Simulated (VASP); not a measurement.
# Ru (P6_3/mmc) in VASP: relaxation of cell and atoms with r2SCAN

Aim: the relaxation of cell and atoms of Ru with r2SCAN.

All numbers are computed with VASP 6.6.1; they aren't measurements. Logs are shortened: lines on timing, memory, paths and dates and some standing lists are left out, and cuts for length are marked.

## (1) The cell of the first run

It takes space group P6_3/mmc (No. 194, hexagonal). The conventional cell has a = 3.672 Å, b = 3.672 Å, c = 6.753 Å, α = 90.00°, β = 90.00°, γ = 120.00°. Ru (site symmetry 3m) has 4 Ru at 2.32 to 2.43 Å within 3.1 Å.

## (2) Relaxation of cell and atoms, r2SCAN

The input, POSCAR:

```
Ru
1.0
    3.6721553235      0.0000000000      0.0000000000
   -1.8360776618      3.1801797968      0.0000000000
    0.0000000000      0.0000000000      6.7533500011
Ru
4
Direct
    0.6666666667      0.3333333333      0.0698389957
    0.3333333333      0.6666666667      0.5698389957
    0.6666666667      0.3333333333      0.4301610043
    0.3333333333      0.6666666667      0.9301610043
```

The input, INCAR.step1:

```
SYSTEM = Ru
  PREC = Accurate
  ENCUT = 600
  ISMEAR = 0
  SIGMA = 0.1
  LREAL = .False.
  LASPH = .True.
  NELM = 60
  GGA = PE
  ALGO = Normal
  EDIFF = 1E-4
  LWAVE = .True.
  LCHARG = .False.
  KPAR = 4
```

The input, INCAR.step2:

```
SYSTEM = Ru
  PREC = Accurate
  ENCUT = 600
  EDIFF = 1E-6
  ISMEAR = 0
  SIGMA = 0.1
  LREAL = .False.
  LASPH = .True.
  NELM = 60
  ALGO = Normal
  ISIF = 3
  LWAVE = .False.
  LCHARG = .False.
  METAGGA = R2SCAN
  LMIXTAU = .True.
  IBRION = 2
  NSW = 80
  EDIFFG = -0.01
  ISTART = 1
  KPAR = 4
```

The input, KPOINTS:

```
Automatic mesh
0
Gamma
  12 12 6
  0 0 0
```

Potentials or basis: VASP PAW PBE potentials, release 64 (Ru_pv).

Started as:

```
$ cat potpaw_PBE.64/Ru_pv/POTCAR > POTCAR
$ cp INCAR.step1 INCAR
$ mpirun -np 4 vasp_std > vasp.out
$ cp INCAR.step2 INCAR
$ mpirun -np 4 vasp_std > vasp.out
```

OUTCAR:

```text
SYSTEM = Ru
   PREC = Accurate
   ENCUT = 600
   EDIFF = 1E-6
   ISMEAR = 0
   LREAL = .False.
   LASPH = .True.
   NELM = 60
   ISIF = 3
   METAGGA = R2SCAN
   IBRION = 2
   NSW = 80
   EDIFFG = -0.01
   ISTART = 1

 ion  position               nearest neighbor table
   1  0.667  0.333  0.070-   4 2.32   4 2.32   4 2.32   3 2.43
   2  0.333  0.667  0.570-   3 2.32   3 2.32   3 2.32   4 2.43
   3  0.667  0.333  0.430-   2 2.32   2 2.32   2 2.32   1 2.43
   4  0.333  0.667  0.930-   1 2.32   1 2.32   1 2.32   2 2.43

  LATTYP: Found a hexagonal cell.
 ALAT       =     3.6721553235
 C/A-ratio  =     1.8390698122

  Lattice vectors:

 A1 = (   3.6721553235,   0.0000000000,   0.0000000000)
 A2 = (  -1.8360776618,   3.1801797968,   0.0000000000)
 A3 = (   0.0000000000,   0.0000000000,   6.7533500011)

Analysis of symmetry for initial positions (statically):
=====================================================================
 Subroutine PRICEL returns:
 Original cell was already a primitive cell.

 Routine SETGRP: Setting up the symmetry group for a
 hexagonal supercell.

 Subroutine GETGRP returns: Found 24 space group operations
 (whereof 12 operations were pure point group operations)
 out of a pool of 24 trial point group operations.

The static configuration has the point symmetry D_3d.
 The point group associated with its full space group is D_6h.

Analysis of symmetry for dynamics (positions and initial velocities):
=====================================================================
 Subroutine PRICEL returns:
 Original cell was already a primitive cell.

 Routine SETGRP: Setting up the symmetry group for a
 hexagonal supercell.

 Subroutine GETGRP returns: Found 24 space group operations
 (whereof 12 operations were pure point group operations)
 out of a pool of 24 trial point group operations.

The dynamic configuration has the point symmetry D_3d.
 The point group associated with its full space group is D_6h.

 Subroutine INISYM returns: Found 24 space group operations
 (whereof 12 operations are pure point group operations),
 and found     1 'primitive' translations

----------------------------------------------------------------------------------------

                                     Primitive cell

  volume of cell :      78.8664

  direct lattice vectors                    reciprocal lattice vectors
     3.672155324  0.000000000  0.000000000     0.272319636  0.157223815  0.000000000
    -1.836077662  3.180179797  0.000000000     0.000000000  0.314447630  0.000000000
     0.000000000  0.000000000  6.753350001     0.000000000  0.000000000  0.148074659

  length of vectors
     3.672155324  3.672155324  6.753350001     0.314447630  0.314447630  0.148074659

  position of ions in fractional coordinates (direct lattice)
     0.666666667  0.333333333  0.069838996
     0.333333333  0.666666667  0.569838996
     0.666666667  0.333333333  0.430161004
     0.333333333  0.666666667  0.930161004

  ion indices of the primitive-cell ions
   primitive index   ion index
                 1           1
                 2           2
                 3           3
                 4           4

----------------------------------------------------------------------------------------

 KPOINTS: Automatic mesh

Automatic generation of k-mesh.
 Grid dimensions read from file:
 generate k-points for:   12   12    6

 Generating k-lattice:

  Cartesian coordinates                     Fractional coordinates (reciprocal lattice)
     0.022693303  0.013101985  0.000000000     0.083333333  0.000000000  0.000000000
     0.000000000  0.026203969  0.000000000     0.000000000  0.083333333  0.000000000
     0.000000000  0.000000000  0.024679110     0.000000000  0.000000000  0.166666667

  Length of vectors
     0.026203969  0.026203969  0.024679110

  Shift w.r.t. Gamma in fractional coordinates (k-lattice)
     0.000000000  0.000000000  0.000000000

 Subroutine IBZKPT returns following result:
 ===========================================

 Found     76 irreducible k-points:

 Following reciprocal coordinates:
            Coordinates               Weight
  0.000000  0.000000  0.000000      1.000000
  0.083333  0.000000  0.000000      6.000000
  0.166667  0.000000  0.000000      6.000000
  0.250000  0.000000  0.000000      6.000000
  0.333333  0.000000  0.000000      6.000000
  0.416667  0.000000  0.000000      6.000000
[... 16 lines left out ...]
  0.250000  0.000000  0.166667     12.000000
  0.333333  0.000000  0.166667     12.000000
 [... further k-points ...]
   k-points           NKPTS =     76   k-points in BZ     NKDIM =     76   number of bands    NBANDS=     33
   number of dos      NEDOS =    301   number of ions     NIONS =      4
   total plane-waves  NPLWV =  48600
   dimension x,y,z NGX =    30 NGY =   30 NGZ =   54
   dimension x,y,z NGXF=    60 NGYF=   60 NGZF=  108
   ions per type =               4
   NGX,Y,Z   is equivalent  to a cutoff of  13.58, 13.58, 13.29 a.u.
   NGXF,Y,Z  is equivalent  to a cutoff of  27.16, 27.16, 26.59 a.u.
 SYSTEM =  Ru
   PREC   = accura    normal or accurate (medium, high low for compatibility)
   ISTART =      1    job   : 0-new  1-cont  2-samecut
   ICHARG =      0    charge: 1-file 2-atom 10-const
   ISPIN  =      1    spin polarized calculation?
   LNONCOLLINEAR =      F non collinear calculations
   LSORBIT =      F    spin-orbit coupling
   LASPH  =      T    aspherical Exc in radial PAW
   ENCUT  =  600.0 eV  44.10 Ry    6.64 a.u.   7.33  7.33 13.49*2*pi/ulx,y,z
   NELM   =     60;   NELMIN=  2; NELMDL=  0     # of ELM steps
   EDIFF  = 0.1E-05   stopping-criterion for ELM
   LREAL  =      F    real-space projection
   EDIFFG = -.1E-01   stopping-criterion for IOM
   NSW    =     80    number of steps for IOM
   IBRION =      2    ionic relax: 0-MD 1-quasi-New 2-CG
   NFREE  =      1    steps in history (QN), initial steepest desc. (CG)
   ISIF   =      3    stress and relaxation
   ISYM   =      2    0-nonsym 1-usesym 2-fastsym
   POTIM  = 0.5000    time-step for ionic-motion
   TEBEG  =    0.0;   TEEND  =   0.0 temperature during run
   PSTRESS=    0.0 pullay stress
   NELECT =      56.0000    total number of electrons
   NUPDOWN=      -1.0000    fix difference up-down
   EMIN   =  10.00;   EMAX   =-10.00  energy-range for DOS
   EFERMI =   0.00;   METHOD = LEGACY
   ISMEAR =     0;   SIGMA  =   0.10  broadening in eV -4-tet -1-fermi 0-gaus
   EFERMI_NEDOS =   21; number of points for ismear=-14 and -15
   IALGO  =     38    algorithm
   IMIX   =      4    mixing-type and parameters
     AMIX     =   0.40;   BMIX     =  1.00
     AMIX_MAG =   1.60;   BMIX_MAG =  1.00
  volume/ion in A,a.u.               =      19.72       133.05
  Fermi-wavevector in a.u.,A,eV,Ry     =   1.460518  2.759978 29.022753  2.133112
  Thomas-Fermi vector in A             =   2.576958
   LORBIT       =      0    0 simple, 1 ext, 2 COOP (PROOUT), +10 PAW based schemes
   METAGGA = R2SCAN    functional components
   LHFCALC =     F    Hartree Fock is set to
   AEXX    =    0.0000 exact exchange contribution
   IVDW    =     0    specifies the selected vdW correction
   LEPSILON=     F    determine dielectric tensor
   LRPA    =     F    only Hartree local field effects (RPA)
 conjugate gradient relaxation of ions
 non-spin polarized calculation
 Gauss-broadening in eV      SIGMA  =   0.10
  energy-cutoff  :      600.00
  volume of cell :       78.87
 maximum number of plane-waves:      2661
 NGX is ok and might be reduce to    30
   NGX = 15   NGY = 15   NGZ = 27

--------------------------------------- Ionic step        1  -------------------------------------------

 number of electron      55.9999987 magnetization

 Free energy of the ion-electron system (eV)
  ---------------------------------------------------
  ext. energy  EPLUGINS =         0.00000000
  ---------------------------------------------------
  free energy    TOTEN  =       -97.01407429 eV

  energy without entropy =      -96.99936255  energy(sigma->0) =      -97.00671842

------------------------ aborting loop because EDIFF is reached ----------------------------------------

  FORCE on cell =-STRESS in cart. coord.  units (eV):
  Direction    XX          YY          ZZ          XY          YZ          ZX
  --------------------------------------------------------------------------------------
  -------------------------------------------------------------------------------------
  Total        0.4854186      0.4854186      0.2999691     -0.0000000     -0.0000000      0.0000000
  in kB        9.8613198      9.8613198      6.0938970     -0.0000000     -0.0000000      0.0000000
  external PRESSURE =       8.6055122 kB  Pullay stress =       0.0000000 kB
[... 251 lines left out ...]
  energy  without entropy=      -97.0035992984  energy(sigma->0) =      -97.01043550

--------------------------------------- Ionic step        8  -------------------------------------------

 number of electron      55.9999997 magnetization

 Free energy of the ion-electron system (eV)
  ---------------------------------------------------
  ext. energy  EPLUGINS =         0.00000000
  ---------------------------------------------------
  free energy    TOTEN  =       -97.01804767 eV

  energy without entropy =      -97.00579933  energy(sigma->0) =      -97.01192350

 E-fermi :   7.2878     XC(G=0): -12.2441

 val. band max:        7.2799860873   @ k =   0.3333   0.1667   0.0000
 cond. band min:       7.3029114142   @ k =   0.2500   0.1667   0.0000
 fundamental gap:      0.0229253268
 Fermi energy:         7.2878249107

 k-point     1 :       0.0000    0.0000    0.0000
  band No.  band energies     occupation
      1     -37.4938      2.00000
      2     -37.4938      2.00000
      3     -37.4170      2.00000
      4     -37.4170      2.00000
      5     -37.3184      2.00000
      6     -37.1590      2.00000
[... 853 lines left out ...]
     32       8.9617      0.00000
     33       9.4999      0.00000

 [... further k-points ...]

------------------------ aborting loop because EDIFF is reached ----------------------------------------

  FORCE on cell =-STRESS in cart. coord.  units (eV):
  Direction    XX          YY          ZZ          XY          YZ          ZX
  --------------------------------------------------------------------------------------
  -------------------------------------------------------------------------------------
  Total       -0.0121588     -0.0121588     -0.0299484      0.0000000      0.0000000      0.0000000
  in kB       -0.2450934     -0.2450934     -0.6036909      0.0000000      0.0000000      0.0000000
  external PRESSURE =      -0.3646259 kB  Pullay stress =       0.0000000 kB
[... 19 lines left out ...]
  FREE ENERGIE OF THE ION-ELECTRON SYSTEM (eV)
  ---------------------------------------------------
  free  energy   TOTEN  =       -97.0180476661 eV

  energy  without entropy=      -97.0057993252  energy(sigma->0) =      -97.01192350

 reached required accuracy - stopping structural energy minimisation
```

It took 36 min on 4 MPI ranks of Oxide Virtual Turin-like, shared host; peak memory 0.33 GiB.

What came out:

- Free energy: -97.0180 eV
- Relaxed volume: 19.87 Å³/atom
- Relaxed cell: a = 3.709 Å, b = 3.709 Å, c = 6.671 Å, α = 90.00°, β = 90.00°, γ = 120.00°
- Space group after relaxing (to 0.1 Å): P6_3/mmc (No. 194)
- Energy gained by relaxing: 1.0 meV/atom
- Ionic steps: 8
- Pressure after relaxing: 0.0 GPa
- Band gap on the k mesh: zero (bands 28 and 29 overlap by 0.47 eV)

Step by step:
```tsv
step	energy change (eV)	largest force (eV/Å)	pressure (GPa)	volume (Å³)
1	0.0000	0.0276	0.86	78.87
2	0.0031	0.1158	-1.82	80.08
3	-0.0012	0.0586	-0.07	79.28
4	-0.0018	0.0061	-0.06	79.33
5	-0.0020	0.0529	-0.05	79.39
6	-0.0024	0.0479	-0.04	79.40
7	-0.0032	0.0320	-0.04	79.43
8	-0.0040	0.0008	-0.04	79.48
```

Final structure:
```xyz
4
Lattice="3.7093 0.0000 0.0000 -1.8546 3.2123 0.0000 0.0000 0.0000 6.6705" Properties=species:S:1:pos:R:3 pbc="T T T"
Ru    1.8546    1.0708    0.4537
Ru    0.0000    2.1416    3.7889
Ru    1.8546    1.0708    2.8816
Ru    0.0000    2.1416    6.2169
```

Caveat: the PAW data sets were made with another functional, which shifts forces and pressure a little.

The gap in the log of VASP goes by the Fermi energy; the results here count the filled bands.